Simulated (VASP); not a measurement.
# SrCo2P2 (I4/mmm) in VASP: a series of runs

The runs below take SrCo2P2 through single point, with LDA.

Program: VASP 6.6.1. These are calculated values, not measurements. Logs are shortened: lines on timing, memory, paths and dates and some standing lists are left out, and cuts for length are marked.

## 1. The cell of the first run

The structure is tetragonal, space group I4/mmm (No. 139). The conventional cell has a = 3.614 Å, b = 3.614 Å, c = 11.277 Å, α = 90.00°, β = 90.00°, γ = 90.00°. Within 4.0 Å of Sr (site symmetry 4/mmm) lie 10 P at 3.04 to 4.00 Å and 8 Co at 3.35 Å and 4 Sr at 3.61 Å. Co (site symmetry -4m2) has 4 P at 2.16 Å and 4 Co at 2.56 Å within 2.9 Å. P (site symmetry 4mm) has 4 Co at 2.16 Å within 2.9 Å.

## 2. Single point, LDA (14.73 Å³/atom)

Input file INCAR:

```
PREC = Accurate
ENCUT = 520
EDIFF = 1E-7
ISMEAR = 0
SIGMA = 0.05
LREAL = F
LASPH = T
NELM = 80
ALGO = Normal
ISIF = 2
LWAVE = F
LCHARG = F
GGA = CA
NBANDS = 27
```

Input file KPOINTS:

```
Automatic mesh
0
Gamma
  16 16 16
```

Input file POSCAR:

```
SrCo2P2
1.0
   -1.8071914029      1.8071914029      5.6384472917
    1.8071914029     -1.8071914029      5.6384472917
    1.8071914029      1.8071914029     -5.6384472917
Sr Co P
1 2 2
Direct
    0.0000000000      0.0000000000      0.0000000000
    0.7500000000      0.2500000000      0.5000000000
    0.2500000000      0.7500000000      0.5000000000
    0.3543410323      0.3543410323      0.0000000000
    0.6456589677      0.6456589677      0.0000000000
```

Potentials or basis: VASP PAW LDA potentials, release 64 (Sr_sv, Co, P).

Started as:

```
cat potpaw_LDA.64/Sr_sv/POTCAR potpaw_LDA.64/Co/POTCAR potpaw_LDA.64/P/POTCAR > POTCAR
mpirun -np 1 vasp_std > vasp.out
```

OUTCAR:

```text
PREC = Accurate
   ENCUT = 520
   EDIFF = 1E-7
   ISMEAR = 0
   LREAL = F
   LASPH = T
   NELM = 80
   ISIF = 2
   GGA = CA

 ion  position               nearest neighbor table
   1  0.000  0.000  0.000-   4 3.04   5 3.04   5 3.04   5 3.04   5 3.04   4 3.04   4 3.04   4 3.04
                             2 3.35   3 3.35   2 3.35   3 3.35   2 3.35   2 3.35   3 3.35   3 3.35
   2  0.750  0.250  0.500-   4 2.16   5 2.16   4 2.16   5 2.16   3 2.56   3 2.56   3 2.56   3 2.56
                             1 3.35   1 3.35   1 3.35   1 3.35
   3  0.250  0.750  0.500-   4 2.16   5 2.16   4 2.16   5 2.16   2 2.56   2 2.56   2 2.56   2 2.56
                             1 3.35   1 3.35   1 3.35   1 3.35
   4  0.354  0.354  0.000-   2 2.16   3 2.16   3 2.16   2 2.16   1 3.04   1 3.04   1 3.04   1 3.04
                             1 4.00
   5  0.646  0.646  0.000-   3 2.16   2 2.16   2 2.16   3 2.16   1 3.04   1 3.04   1 3.04   1 3.04
                             1 4.00

  LATTYP: Found a body centered tetragonal cell.
 ALAT       =     3.6143828058
 C/A-ratio  =     3.1200055969

  Lattice vectors:

 A1 = (  -1.8071914029,   1.8071914029,   5.6384472917)
 A2 = (   1.8071914029,  -1.8071914029,   5.6384472917)
 A3 = (   1.8071914029,   1.8071914029,  -5.6384472917)

Analysis of symmetry for initial positions (statically):
=====================================================================
 Subroutine PRICEL returns:
 Original cell was already a primitive cell.

 Routine SETGRP: Setting up the symmetry group for a
 body centered tetragonal supercell.

 Subroutine GETGRP returns: Found 16 space group operations
 (whereof 16 operations were pure point group operations)
 out of a pool of 16 trial point group operations.

The static configuration has the point symmetry D_4h.

Analysis of symmetry for dynamics (positions and initial velocities):
=====================================================================
 Subroutine PRICEL returns:
 Original cell was already a primitive cell.

 Routine SETGRP: Setting up the symmetry group for a
 body centered tetragonal supercell.

 Subroutine GETGRP returns: Found 16 space group operations
 (whereof 16 operations were pure point group operations)
 out of a pool of 16 trial point group operations.

The dynamic configuration has the point symmetry D_4h.

 Subroutine INISYM returns: Found 16 space group operations
 (whereof 16 operations are pure point group operations),
 and found     1 'primitive' translations

----------------------------------------------------------------------------------------

                                     Primitive cell

  volume of cell :      73.6593

  direct lattice vectors                    reciprocal lattice vectors
    -1.807191403  1.807191403  5.638447292     0.000000000  0.276672410  0.088676895
     1.807191403 -1.807191403  5.638447292     0.276672410  0.000000000  0.088676895
     1.807191403  1.807191403 -5.638447292     0.276672410  0.276672410  0.000000000

  length of vectors
     6.190635621  6.190635621  6.190635621     0.290536080  0.290536080  0.391273874

  position of ions in fractional coordinates (direct lattice)
     0.000000000  0.000000000  0.000000000
     0.750000000  0.250000000  0.500000000
     0.250000000  0.750000000  0.500000000
     0.354341032  0.354341032  0.000000000
     0.645658968  0.645658968  0.000000000

  ion indices of the primitive-cell ions
   primitive index   ion index
                 1           1
                 2           2
                 3           3
                 4           4
                 5           5

----------------------------------------------------------------------------------------

 KPOINTS: Automatic mesh

Automatic generation of k-mesh.
 Grid dimensions read from file:
 generate k-points for:   16   16   16

 Generating k-lattice:

  Cartesian coordinates                     Fractional coordinates (reciprocal lattice)
     0.000000000  0.017292026  0.005542306     0.062500000  0.000000000  0.000000000
     0.017292026  0.000000000  0.005542306     0.000000000  0.062500000  0.000000000
     0.017292026  0.017292026  0.000000000     0.000000000  0.000000000  0.062500000

  Length of vectors
     0.018158505  0.018158505  0.024454617

  Shift w.r.t. Gamma in fractional coordinates (k-lattice)
     0.000000000  0.000000000  0.000000000

 Subroutine IBZKPT returns following result:
 ===========================================

 Found    349 irreducible k-points:

 Following reciprocal coordinates:
            Coordinates               Weight
  0.000000  0.000000  0.000000      1.000000
  0.062500  0.000000  0.000000      8.000000
  0.125000  0.000000  0.000000      8.000000
  0.187500 -0.000000  0.000000      8.000000
  0.250000  0.000000  0.000000      8.000000
  0.312500  0.000000 -0.000000      8.000000
[... 16 lines left out ...]
 -0.125000  0.062500  0.000000     16.000000
 -0.062500  0.062500  0.000000      4.000000
 [... further k-points ...]
   k-points           NKPTS =    349   k-points in BZ     NKDIM =    349   number of bands    NBANDS=     27
   number of dos      NEDOS =    301   number of ions     NIONS =      5
   total plane-waves  NPLWV = 110592
   dimension x,y,z NGX =    48 NGY =   48 NGZ =   48
   dimension x,y,z NGXF=    96 NGYF=   96 NGZF=   96
   ions per type =               1   2   2
   NGX,Y,Z   is equivalent  to a cutoff of  12.89, 12.89, 12.89 a.u.
   NGXF,Y,Z  is equivalent  to a cutoff of  25.78, 25.78, 25.78 a.u.
 SYSTEM =  unknown system
   PREC   = accura    normal or accurate (medium, high low for compatibility)
   ISTART =      0    job   : 0-new  1-cont  2-samecut
   ICHARG =      2    charge: 1-file 2-atom 10-const
   ISPIN  =      1    spin polarized calculation?
   LNONCOLLINEAR =      F non collinear calculations
   LSORBIT =      F    spin-orbit coupling
   LASPH  =      T    aspherical Exc in radial PAW
   ENCUT  =  520.0 eV  38.22 Ry    6.18 a.u.  11.51 11.51 11.51*2*pi/ulx,y,z
   NELM   =     80;   NELMIN=  2; NELMDL= -5     # of ELM steps
   EDIFF  = 0.1E-06   stopping-criterion for ELM
   LREAL  =      F    real-space projection
   EDIFFG = 0.1E-05   stopping-criterion for IOM
   NSW    =      0    number of steps for IOM
   IBRION =     -1    ionic relax: 0-MD 1-quasi-New 2-CG
   NFREE  =      0    steps in history (QN), initial steepest desc. (CG)
   ISIF   =      2    stress and relaxation
   ISYM   =      2    0-nonsym 1-usesym 2-fastsym
   POTIM  = 0.5000    time-step for ionic-motion
   TEBEG  =    0.0;   TEEND  =   0.0 temperature during run
   PSTRESS=    0.0 pullay stress
   NELECT =      38.0000    total number of electrons
   NUPDOWN=      -1.0000    fix difference up-down
   EMIN   =  10.00;   EMAX   =-10.00  energy-range for DOS
   EFERMI =   0.00;   METHOD = LEGACY
   ISMEAR =     0;   SIGMA  =   0.05  broadening in eV -4-tet -1-fermi 0-gaus
   EFERMI_NEDOS =   21; number of points for ismear=-14 and -15
   IALGO  =     38    algorithm
   IMIX   =      4    mixing-type and parameters
     AMIX     =   0.40;   BMIX     =  1.00
     AMIX_MAG =   1.60;   BMIX_MAG =  1.00
  volume/ion in A,a.u.               =      14.73        99.42
  Fermi-wavevector in a.u.,A,eV,Ry     =   1.312986  2.481184 23.455521  1.723932
  Thomas-Fermi vector in A             =   2.443340
   LORBIT       =      0    0 simple, 1 ext, 2 COOP (PROOUT), +10 PAW based schemes
   GGA     = CA    functional components
   LHFCALC =     F    Hartree Fock is set to
   AEXX    =    0.0000 exact exchange contribution
   IVDW    =     0    specifies the selected vdW correction
   LEPSILON=     F    determine dielectric tensor
   LRPA    =     F    only Hartree local field effects (RPA)
 non-spin polarized calculation
 Gauss-broadening in eV      SIGMA  =   0.05
  energy-cutoff  :      520.00
  volume of cell :       73.66
 maximum number of plane-waves:      2008
 NGX is ok and might be reduce to    48
   NGX = 23   NGY = 23   NGZ = 23

 number of electron      37.9999998 magnetization

 Free energy of the ion-electron system (eV)
  ---------------------------------------------------
  ext. energy  EPLUGINS =         0.00000000
  ---------------------------------------------------
  free energy    TOTEN  =       -35.05520918 eV

  energy without entropy =      -35.05068722  energy(sigma->0) =      -35.05294820

 E-fermi :   8.3598     XC(G=0): -11.7960

 val. band max:        8.3559753925   @ k =  -0.3750   0.3750   0.0000
 cond. band min:       8.3630454496   @ k =  -0.4375  -0.4375   0.3125
 fundamental gap:      0.0070700571
 Fermi energy:         8.3597980776

 k-point     1 :       0.0000    0.0000    0.0000
  band No.  band energies     occupation
      1     -26.4602      2.00000
      2      -8.8400      2.00000
      3      -8.4918      2.00000
      4      -8.4918      2.00000
      5      -4.9115      2.00000
      6      -2.2982      2.00000
[... 19 lines left out ...]
     26      13.6975      0.00000
     27      13.7542      0.00000

 k-point     2 :       0.0625    0.0000    0.0000
  band No.  band energies     occupation
      1     -26.4583      2.00000
      2      -8.8346      2.00000
      3      -8.5253      2.00000
      4      -8.4889      2.00000
      5      -4.8598      2.00000
      6      -2.3126      2.00000
[... 19 lines left out ...]
     26      13.5633      0.00000
     27      13.8554      0.00000

 k-point     3 :       0.1250    0.0000    0.0000
  band No.  band energies     occupation
      1     -26.4530      2.00000
      2      -8.8190      2.00000
      3      -8.6180      2.00000
      4      -8.4808      2.00000
      5      -4.7113      2.00000
      6      -2.3539      2.00000
[... 19 lines left out ...]
     26      13.8472      0.00000
     27      14.2005      0.00000

 k-point     4 :       0.1875   -0.0000    0.0000
  band No.  band energies     occupation
      1     -26.4450      2.00000
      2      -8.7960      2.00000
      3      -8.7488      2.00000
      4      -8.4686      2.00000
      5      -4.4832      2.00000
      6      -2.4180      2.00000
[... 19 lines left out ...]
     26      14.0533      0.00000
     27      14.2071      0.00000
[... 516 lines left out ...]
      4      -8.4977      2.00000
      5      -4.4625      2.00000
      6      -2.3948      2.00000
[... 19 lines left out ...]
     26      14.0083      0.00000
     27      14.4948      0.00000

 k-point    23 :      -0.1250    0.0625    0.0000
  band No.  band energies     occupation
      1     -26.4512      2.00000
      2      -8.8104      2.00000
      3      -8.6167      2.00000
      4      -8.5105      2.00000
      5      -4.6811      2.00000
      6      -2.3404      2.00000
[... 19 lines left out ...]
     26      13.9447      0.00000
     27      14.0828      0.00000

 k-point    24 :      -0.0625    0.0625    0.0000
  band No.  band energies     occupation
      1     -26.4565      2.00000
      2      -8.8274      2.00000
      3      -8.5313      2.00000
      4      -8.5130      2.00000
      5      -4.8186      2.00000
      6      -2.3128      2.00000
[... 19 lines left out ...]
     26      13.5384      0.00000
     27      13.8410      0.00000

 [... further k-points ...]
[... 5 lines left out ...]
  --------------------------------------------------------------------------------------
  -------------------------------------------------------------------------------------
  Total        2.3191537      2.3191537      2.1917605      0.0000000      0.0000000      0.0000000
  in kB       50.4443225     50.4443225     47.6733696      0.0000000      0.0000000      0.0000000
  external PRESSURE =      49.5206715 kB  Pullay stress =       0.0000000 kB

 VOLUME and BASIS-vectors are now :
 -----------------------------------------------------------------------------
  energy-cutoff  :      520.00
  volume of cell :       73.66
      direct lattice vectors                 reciprocal lattice vectors
    -1.807191403  1.807191403  5.638447292     0.000000000  0.276672410  0.088676895
     1.807191403 -1.807191403  5.638447292     0.276672410  0.000000000  0.088676895
     1.807191403  1.807191403 -5.638447292     0.276672410  0.276672410  0.000000000

 POSITION                                       TOTAL-FORCE (eV/Angst)
 -----------------------------------------------------------------------------------
      0.00000      0.00000      0.00000        -0.000000     -0.000000     -0.000000
      0.00000      1.80719      2.81922        -0.000000     -0.000000     -0.000000
      1.80719      0.00000      2.81922        -0.000000     -0.000000     -0.000000
      0.00000      0.00000      3.99587         0.000000      0.000000     -0.012892
      0.00000      0.00000      7.28103        -0.000000     -0.000000      0.012892
 -----------------------------------------------------------------------------------
    total drift:                                0.000000     -0.000000      0.000000

  FREE ENERGIE OF THE ION-ELECTRON SYSTEM (eV)
  ---------------------------------------------------
  free  energy   TOTEN  =       -35.0552091753 eV

  energy  without entropy=      -35.0506872182  energy(sigma->0) =      -35.05294820
```

It took 22 min on 1 thread of Intel Xeon Platinum 8259CL at 2.50GHz (Skylake/Cascade Lake), shared host; peak memory 0.79 GiB.

Results:

```yaml
Free_energy: -35.0552 eV
Pressure: 5.0 GPa
Largest_force: 0.013 eV/Å
Band_gap_on_the_k_mesh: zero (bands 19 and 20 overlap by 1.99 eV)
```

Forces on the atoms (eV/Å):
```
Sr   0.000  0.000  0.000
Co   0.000  0.000  0.000
Co   0.000  0.000  0.000
P    0.000  0.000 -0.013
P    0.000  0.000  0.013
```

Stress tensor (GPa, compression positive):
```
5.04 0.00 0.00
0.00 5.04 0.00
0.00 0.00 4.77
```

Levels at points of the mesh, in eV from the Fermi level:
| k point | band 15 | band 16 | band 17 | band 18 | band 19 | band 20 | band 21 | band 22 | band 23 | band 24 |
| --- | --- | --- | --- | --- | --- | --- | --- | --- | --- | --- |
| (0.00, 0.00, 0.00) | -1.88 | -1.14 | -0.85 | -0.85 | -0.33 | 0.47 | 2.43 | 2.43 | 3.02 | 4.07 |
| (0.50, 0.00, 0.00) | -2.27 | -2.26 | -1.90 | -1.69 | 0.42 | 0.65 | 0.72 | 1.86 | 3.02 | 4.10 |
| (0.50, 0.50, 0.00) | -2.80 | -1.81 | -1.48 | -1.46 | -1.46 | -1.41 | 0.06 | 0.14 | 3.96 | 4.79 |
| (0.50, 0.50, 0.50) | -1.24 | -1.13 | -0.62 | -0.62 | -0.33 | -0.02 | 1.24 | 2.30 | 2.30 | 4.04 |

Caveat: the cell stands under pressure; the run has no spin polarisation.

## 3. Single point, LDA (15.04 Å³/atom)

This run uses another cell than the first one, of 15.04 Å³/atom.

Input file INCAR:

```
SYSTEM = SrCo2P2
ALGO = Normal
EDIFF = 1E-6
ENCUT = 520
GGA = CA
ISIF = 2
ISMEAR = 0
LASPH = .True.
LCHARG = .False.
LREAL = .False.
LWAVE = .False.
NBANDS = 27
NELM = 80
PREC = Accurate
SIGMA = 0.05
```

Input file KPOINTS:

```
k-points
0
Gamma
  16 16 16
  0 0 0
```

Input file POSCAR:

```
SrCo2P2
1.0
   -1.8147819059      1.8147819059      5.7078662823
    1.8147819059     -1.8147819059      5.7078662823
    1.8147819059      1.8147819059     -5.7078662823
Sr Co P
1 2 2
Direct
    0.0000000000      0.0000000000      0.0000000000
    0.7500000000      0.2500000000      0.5000000000
    0.2500000000      0.7500000000      0.5000000000
    0.3531025617      0.3531025617      0.0000000000
    0.6468974383      0.6468974383      0.0000000000
```

Potentials or basis: VASP PAW LDA potentials, release 64 (Sr_sv, Co, P).

Started as:

```
cat potpaw_LDA.64/Sr_sv/POTCAR potpaw_LDA.64/Co/POTCAR potpaw_LDA.64/P/POTCAR > POTCAR
mpirun -np 1 vasp_std > vasp.out
```

Wall time 21 min (1 thread of Intel Xeon Platinum 8259CL at 2.50GHz (Skylake/Cascade Lake), shared host); peak memory 0.8 GiB.

Results (log left out):

```yaml
Free_energy: -35.0913 eV
Pressure: 2.5 GPa
Largest_force: 0.011 eV/Å
Band_gap_on_the_k_mesh: zero (bands 19 and 20 overlap by 1.99 eV)
```

Forces on the atoms (eV/Å):
```
Sr   0.000  0.000  0.000
Co   0.000  0.000  0.000
Co   0.000  0.000  0.000
P    0.000  0.000 -0.011
P    0.000  0.000  0.011
```

Stress tensor (GPa, compression positive):
```
2.57 0.00 0.00
0.00 2.57 0.00
0.00 0.00 2.33
```

Levels at points of the mesh, in eV from the Fermi level:
| k point | band 16 | band 17 | band 18 | band 19 | band 20 | band 21 | band 22 | band 23 |
| --- | --- | --- | --- | --- | --- | --- | --- | --- |
| (0.00, 0.00, 0.00) | -1.14 | -0.83 | -0.83 | -0.33 | 0.52 | 2.43 | 2.43 | 2.91 |
| (0.50, 0.00, 0.00) | -2.23 | -1.86 | -1.67 | 0.40 | 0.70 | 0.72 | 1.83 | 2.93 |
| (0.50, 0.50, 0.00) | -1.78 | -1.54 | -1.44 | -1.44 | -1.40 | 0.05 | 0.12 | 3.84 |
| (0.50, 0.50, 0.50) | -1.12 | -0.61 | -0.61 | -0.33 | -0.08 | 1.24 | 2.26 | 2.26 |

Caveat: the run has no spin polarisation. Spin polarisation is off, so any magnetic state and its effect on volume and gap are missing.
